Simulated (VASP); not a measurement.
ZnSe: single point with PBE+D3(BJ)

System: ZnSe, a slab with vacuum.

```xyz
4
Lattice="4.0654 0.0000 0.0000 -2.0327 3.5207 0.0000 0.0000 0.0000 18.0125" Properties=species:S:1:pos:R:3 pbc="T T T"
Zn    0.0000    2.3472    4.7562
Zn    4.0654    0.0000    9.5625
Se    2.0327    1.1736    4.5000
Se    2.0327    1.1736    9.3062
```

This cell differs from its parent crystal: layers slid over each other.

```yaml
Program: VASP 6.6.1
Task: single point
Functional: PBE
Dispersion: D3(BJ)
Potentials_or_basis: VASP PAW PBE potentials, release 64 (Zn, Se)
Cutoff: 400 eV
k_mesh: 9 × 9 × 1
Occupations: gaussian, width 0.05 eV
Spin: no spin polarisation
Dipole_correction: yes
Further_INCAR_settings: ALGO = Normal; EDIFF = 1e-06; NBANDS = 26; NELMDL = -8
```

```
Largest force              : 0.050 eV/Å
Band gap on the k mesh     : 1.34 eV
Dispersion energy per atom : -0.164 eV
```

Forces in eV/Å, atoms in the order of the input:
```
Zn   0.000  0.000  0.048
Zn   0.000  0.000 -0.016
Se   0.000  0.000  0.018
Se   0.000  0.000 -0.050
```

Levels at points of the mesh, in eV from the valence-band top:
```tsv
k point	band 15	band 16	band 17	band 18	band 19	band 20	band 21	band 22
(0.00, 0.00, 0.00)	-0.53	-0.53	0.00	0.00	1.34	1.92	4.47	5.56
```

Wall time 72 s on 1 thread of Intel(R) Xeon(R) Platinum 8559C (Emerald Rapids) (shared host), peak memory 0.32 GiB.

Caveat: the cell differs from its parent crystal (layers slid over each other).
